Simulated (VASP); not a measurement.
# Cu (Fm-3m) in VASP: notebook

Runs on Cu. Level: PBEsol. Tasks: relaxation of cell and atoms, single point.

Everything below comes from runs of VASP 6.6.1. Logs are shortened: lines on timing, memory, paths and dates and some standing lists are left out, and cuts for length are marked.

### 1 The cell of the first run

Symmetry: Fm-3m, No. 225, cubic system. The conventional cell has a = 3.577 Å, b = 3.577 Å, c = 3.577 Å, α = 90.00°, β = 90.00°, γ = 90.00°. Within 3.3 Å of Cu (site symmetry m-3m) lie 12 Cu at 2.53 Å.

### 2 Relaxation of cell and atoms, PBEsol

The input, INCAR:

```
PREC = Accurate
ENCUT = 600
EDIFF = 1E-7
ISMEAR = 0
SIGMA = 0.1
LREAL = F
LASPH = T
NELM = 100
ALGO = Normal
ISIF = 3
LWAVE = F
LCHARG = F
GGA = PS
IBRION = 2
NSW = 100
EDIFFG = -0.005
```

The input, KPOINTS:

```
regular mesh
0
Gamma
  20 20 20
```

The input, POSCAR:

```
Cu
1.0
    0.0000000000      1.7887153400      1.7887153400
    1.7887153400      0.0000000000      1.7887153400
    1.7887153400      1.7887153400      0.0000000000
Cu
1
Direct
    0.0000000000      0.0000000000      0.0000000000
```

Potentials or basis: VASP PAW PBE potentials, release 64 (Cu).

Started as:

```sh
> cat potpaw_PBE.64/Cu/POTCAR > POTCAR
> mpirun -np 1 vasp_std > vasp.out
```

OUTCAR:

```text
PREC = Accurate
   ENCUT = 600
   EDIFF = 1E-7
   ISMEAR = 0
   LREAL = F
   LASPH = T
   NELM = 100
   ISIF = 3
   GGA = PS
   IBRION = 2
   NSW = 100
   EDIFFG = -0.005

 ion  position               nearest neighbor table
   1  0.000  0.000  0.000-

  LATTYP: Found a face centered cubic cell.
 ALAT       =     3.5774306800

  Lattice vectors:

 A1 = (   0.0000000000,   1.7887153400,   1.7887153400)
 A2 = (   1.7887153400,   0.0000000000,   1.7887153400)
 A3 = (   1.7887153400,   1.7887153400,   0.0000000000)

Analysis of symmetry for initial positions (statically):
=====================================================================
 Subroutine PRICEL returns:
 Original cell was already a primitive cell.

 Routine SETGRP: Setting up the symmetry group for a
 face centered cubic supercell.

 Subroutine GETGRP returns: Found 48 space group operations
 (whereof 48 operations were pure point group operations)
 out of a pool of 48 trial point group operations.

The static configuration has the point symmetry O_h .

Analysis of symmetry for dynamics (positions and initial velocities):
=====================================================================
 Subroutine PRICEL returns:
 Original cell was already a primitive cell.

 Routine SETGRP: Setting up the symmetry group for a
 face centered cubic supercell.

 Subroutine GETGRP returns: Found 48 space group operations
 (whereof 48 operations were pure point group operations)
 out of a pool of 48 trial point group operations.

The dynamic configuration has the point symmetry O_h .

 Subroutine INISYM returns: Found 48 space group operations
 (whereof 48 operations are pure point group operations),
 and found     1 'primitive' translations

----------------------------------------------------------------------------------------

                                     Primitive cell

  volume of cell :      11.4460

  direct lattice vectors                    reciprocal lattice vectors
     0.000000000  1.788715340  1.788715340    -0.279530224  0.279530224  0.279530224
     1.788715340  0.000000000  1.788715340     0.279530224 -0.279530224  0.279530224
     1.788715340  1.788715340  0.000000000     0.279530224  0.279530224 -0.279530224

  length of vectors
     2.529625493  2.529625493  2.529625493     0.484160551  0.484160551  0.484160551

  position of ions in fractional coordinates (direct lattice)
     0.000000000  0.000000000  0.000000000

  ion indices of the primitive-cell ions
   primitive index   ion index
                 1           1

----------------------------------------------------------------------------------------

 KPOINTS: regular mesh

Automatic generation of k-mesh.
 Grid dimensions read from file:
 generate k-points for:   20   20   20

 Generating k-lattice:

  Cartesian coordinates                     Fractional coordinates (reciprocal lattice)
    -0.013976511  0.013976511  0.013976511     0.050000000  0.000000000  0.000000000
     0.013976511 -0.013976511  0.013976511     0.000000000  0.050000000  0.000000000
     0.013976511  0.013976511 -0.013976511     0.000000000  0.000000000  0.050000000

  Length of vectors
     0.024208028  0.024208028  0.024208028

  Shift w.r.t. Gamma in fractional coordinates (k-lattice)
     0.000000000  0.000000000  0.000000000

 Subroutine IBZKPT returns following result:
 ===========================================

 Found    256 irreducible k-points:

 Following reciprocal coordinates:
            Coordinates               Weight
  0.000000  0.000000  0.000000      1.000000
  0.050000  0.000000  0.000000      8.000000
  0.100000  0.000000  0.000000      8.000000
  0.150000  0.000000  0.000000      8.000000
  0.200000  0.000000  0.000000      8.000000
  0.250000  0.000000  0.000000      8.000000
[... 16 lines left out ...]
 -0.400000  0.050000  0.000000     24.000000
 -0.350000  0.050000  0.000000     24.000000
 [... further k-points ...]
   k-points           NKPTS =    256   k-points in BZ     NKDIM =    256   number of bands    NBANDS=      9
   number of dos      NEDOS =    301   number of ions     NIONS =      1
   total plane-waves  NPLWV =   8000
   dimension x,y,z NGX =    20 NGY =   20 NGZ =   20
   dimension x,y,z NGXF=    40 NGYF=   40 NGZF=   40
   ions per type =               1
   NGX,Y,Z   is equivalent  to a cutoff of  13.14, 13.14, 13.14 a.u.
   NGXF,Y,Z  is equivalent  to a cutoff of  26.29, 26.29, 26.29 a.u.
 SYSTEM =  unknown system
   PREC   = accura    normal or accurate (medium, high low for compatibility)
   ISTART =      0    job   : 0-new  1-cont  2-samecut
   ICHARG =      2    charge: 1-file 2-atom 10-const
   ISPIN  =      1    spin polarized calculation?
   LNONCOLLINEAR =      F non collinear calculations
   LSORBIT =      F    spin-orbit coupling
   LASPH  =      T    aspherical Exc in radial PAW
   ENCUT  =  600.0 eV  44.10 Ry    6.64 a.u.   5.05  5.05  5.05*2*pi/ulx,y,z
   NELM   =    100;   NELMIN=  2; NELMDL= -5     # of ELM steps
   EDIFF  = 0.1E-06   stopping-criterion for ELM
   LREAL  =      F    real-space projection
   EDIFFG = -.5E-02   stopping-criterion for IOM
   NSW    =    100    number of steps for IOM
   IBRION =      2    ionic relax: 0-MD 1-quasi-New 2-CG
   NFREE  =      1    steps in history (QN), initial steepest desc. (CG)
   ISIF   =      3    stress and relaxation
   ISYM   =      2    0-nonsym 1-usesym 2-fastsym
   POTIM  = 0.5000    time-step for ionic-motion
   TEBEG  =    0.0;   TEEND  =   0.0 temperature during run
   PSTRESS=    0.0 pullay stress
   NELECT =      11.0000    total number of electrons
   NUPDOWN=      -1.0000    fix difference up-down
   EMIN   =  10.00;   EMAX   =-10.00  energy-range for DOS
   EFERMI =   0.00;   METHOD = LEGACY
   ISMEAR =     0;   SIGMA  =   0.10  broadening in eV -4-tet -1-fermi 0-gaus
   EFERMI_NEDOS =   21; number of points for ismear=-14 and -15
   IALGO  =     38    algorithm
   IMIX   =      4    mixing-type and parameters
     AMIX     =   0.40;   BMIX     =  1.00
     AMIX_MAG =   1.60;   BMIX_MAG =  1.00
  volume/ion in A,a.u.               =      11.45        77.24
  Fermi-wavevector in a.u.,A,eV,Ry     =   1.615553  3.052952 35.511354  2.610011
  Thomas-Fermi vector in A             =   2.710282
   LORBIT       =      0    0 simple, 1 ext, 2 COOP (PROOUT), +10 PAW based schemes
   GGA     = PS    functional components
   LHFCALC =     F    Hartree Fock is set to
   AEXX    =    0.0000 exact exchange contribution
   IVDW    =     0    specifies the selected vdW correction
   LEPSILON=     F    determine dielectric tensor
   LRPA    =     F    only Hartree local field effects (RPA)
 conjugate gradient relaxation of ions
 non-spin polarized calculation
 Gauss-broadening in eV      SIGMA  =   0.10
  energy-cutoff  :      600.00
  volume of cell :       11.45
 maximum number of plane-waves:       392
   NGX = 11   NGY = 11   NGZ = 11

--------------------------------------- Ionic step        1  -------------------------------------------

 number of electron      11.0000012 magnetization

 Free energy of the ion-electron system (eV)
  ---------------------------------------------------
  ext. energy  EPLUGINS =         0.00000000
  ---------------------------------------------------
  free energy    TOTEN  =        -4.30991894 eV

  energy without entropy =       -4.30862179  energy(sigma->0) =       -4.30927037

------------------------ aborting loop because EDIFF is reached ----------------------------------------

  FORCE on cell =-STRESS in cart. coord.  units (eV):
  Direction    XX          YY          ZZ          XY          YZ          ZX
  --------------------------------------------------------------------------------------
  -------------------------------------------------------------------------------------
  Total       -0.0805246     -0.0805246     -0.0805246     -0.0000000     -0.0000000      0.0000000
  in kB      -11.2715983    -11.2715983    -11.2715983     -0.0000000     -0.0000000      0.0000000
  external PRESSURE =     -11.2715983 kB  Pullay stress =       0.0000000 kB

 VOLUME and BASIS-vectors are now :
 -----------------------------------------------------------------------------
  energy-cutoff  :      600.00
  volume of cell :       11.45
      direct lattice vectors                 reciprocal lattice vectors
     0.000000000  1.788715340  1.788715340    -0.279530224  0.279530224  0.279530224
     1.788715340  0.000000000  1.788715340     0.279530224 -0.279530224  0.279530224
     1.788715340  1.788715340  0.000000000     0.279530224  0.279530224 -0.279530224
[... 36 lines left out ...]
 POSITION                                       TOTAL-FORCE (eV/Angst)
 -----------------------------------------------------------------------------------
      0.00000      0.00000      0.00000         0.000000     -0.000000      0.000000
 -----------------------------------------------------------------------------------
    total drift:                                0.000000      0.000000      0.000000

  FREE ENERGIE OF THE ION-ELECTRON SYSTEM (eV)
  ---------------------------------------------------
  free  energy   TOTEN  =        -4.3100835467 eV

  energy  without entropy=       -4.3087940280  energy(sigma->0) =       -4.30943879

--------------------------------------- Ionic step        3  -------------------------------------------

 number of electron      11.0000013 magnetization

 Free energy of the ion-electron system (eV)
  ---------------------------------------------------
  ext. energy  EPLUGINS =         0.00000000
  ---------------------------------------------------
  free energy    TOTEN  =        -4.31020772 eV

  energy without entropy =       -4.30891551  energy(sigma->0) =       -4.30956161

 E-fermi :   7.8492     XC(G=0): -13.1336

 val. band max:        7.7956118475   @ k =   0.4500   0.3000   0.0000
 cond. band min:       7.8524755086   @ k =   0.5000   0.2500   0.1000
 fundamental gap:      0.0568636611
 Fermi energy:         7.8492445368

 k-point     1 :       0.0000    0.0000    0.0000
  band No.  band energies     occupation
      1      -1.8017      2.00000
      2       4.7388      2.00000
      3       4.7388      2.00000
      4       4.7388      2.00000
      5       5.6221      2.00000
      6       5.6221      2.00000
      7      30.7744      0.00000
      8      33.6894      0.00000
      9      33.6894      0.00000

 k-point     2 :       0.0500    0.0000    0.0000
  band No.  band energies     occupation
      1      -1.7080      2.00000
      2       4.7179      2.00000
      3       4.7574      2.00000
      4       4.7574      2.00000
      5       5.6145      2.00000
      6       5.6145      2.00000
      7      30.3141      0.00000
      8      32.3970      0.00000
      9      33.3794      0.00000
[... 253 lines left out ...]
 k-point    24 :      -0.3500    0.0500    0.0000
  band No.  band energies     occupation
      1       2.1004      2.00000
      2       4.7683      2.00000
      3       4.8113      2.00000
      4       4.9173      2.00000
      5       5.9539      2.00000
      6       6.2474      2.00000
      7      15.3692      0.00000
      8      28.0837      0.00000
      9      30.4676      0.00000

 [... further k-points ...]
[... 5 lines left out ...]
  --------------------------------------------------------------------------------------
  -------------------------------------------------------------------------------------
  Total        0.0004435      0.0004435      0.0004435     -0.0000000      0.0000000      0.0000000
  in kB        0.0625182      0.0625182      0.0625182     -0.0000000      0.0000000      0.0000000
  external PRESSURE =       0.0625182 kB  Pullay stress =       0.0000000 kB

 VOLUME and BASIS-vectors are now :
 -----------------------------------------------------------------------------
  energy-cutoff  :      600.00
  volume of cell :       11.37
      direct lattice vectors                 reciprocal lattice vectors
     0.000000000  1.784487648  1.784487648    -0.280192469  0.280192469  0.280192469
     1.784487648 -0.000000000  1.784487648     0.280192469 -0.280192469  0.280192469
     1.784487648  1.784487648  0.000000000     0.280192469  0.280192469 -0.280192469

 POSITION                                       TOTAL-FORCE (eV/Angst)
 -----------------------------------------------------------------------------------
      0.00000      0.00000      0.00000         0.000000     -0.000000     -0.000000
 -----------------------------------------------------------------------------------
    total drift:                                0.000000     -0.000000      0.000000

  FREE ENERGIE OF THE ION-ELECTRON SYSTEM (eV)
  ---------------------------------------------------
  free  energy   TOTEN  =        -4.3102077158 eV

  energy  without entropy=       -4.3089155053  energy(sigma->0) =       -4.30956161

 reached required accuracy - stopping structural energy minimisation
```

Run time: 1.8 min. Hardware: 1 thread of Intel Xeon Platinum 8259CL at 2.50GHz (Skylake/Cascade Lake), shared host; peak memory 0.15 GiB.

Results:

* Free energy: -4.3102 eV
* Relaxed volume: 11.37 Å³/atom
* Relaxed cell: a = 2.524 Å, b = 2.524 Å, c = 2.524 Å, α = 60.00°, β = 60.00°, γ = 60.00°
* Space group after relaxing (to 0.1 Å): Fm-3m (No. 225)
* Energy gained by relaxing: 0.3 meV/atom
* Ionic steps: 3
* Pressure after relaxing: 0.0 GPa
* Band gap on the k mesh: zero (an odd number of electrons rules out a gap without spin polarisation)

Step by step:
| step | energy change (eV) | largest force (eV/Å) | pressure (GPa) | volume (Å³) |
| --- | --- | --- | --- | --- |
| 1 | 0.0000 | 0.0000 | -1.13 | 11.45 |
| 2 | -0.0002 | 0.0000 | 0.78 | 11.31 |
| 3 | -0.0003 | 0.0000 | 0.01 | 11.37 |

Final structure:
```
Cu
1.0
     0.00000    1.78449    1.78449
     1.78449    0.00000    1.78449
     1.78449    1.78449    0.00000
Cu
1
Direct
  0.00000 0.00000 0.00000
```

Levels at points of the mesh, in eV from the Fermi level:
| k point | band 2 | band 3 | band 4 | band 5 | band 6 | band 7 | band 8 | band 9 |
| --- | --- | --- | --- | --- | --- | --- | --- | --- |
| (0.00, 0.00, 0.00) | -3.11 | -3.11 | -3.11 | -2.23 | -2.23 | 22.93 | 25.84 | 25.84 |
| (0.50, 0.00, 0.00) | -3.14 | -3.14 | -1.63 | -1.63 | -1.12 | 3.97 | 21.40 | 22.65 |
| (0.50, 0.50, 0.00) | -4.60 | -1.64 | -1.48 | -1.48 | 1.46 | 7.40 | 13.37 | 13.37 |

Caveat: the PAW data sets were made with another functional, which shifts forces and pressure a little.

[end of part 1 of 2]

The gap in the log of VASP goes by the Fermi energy; the results here count the filled bands.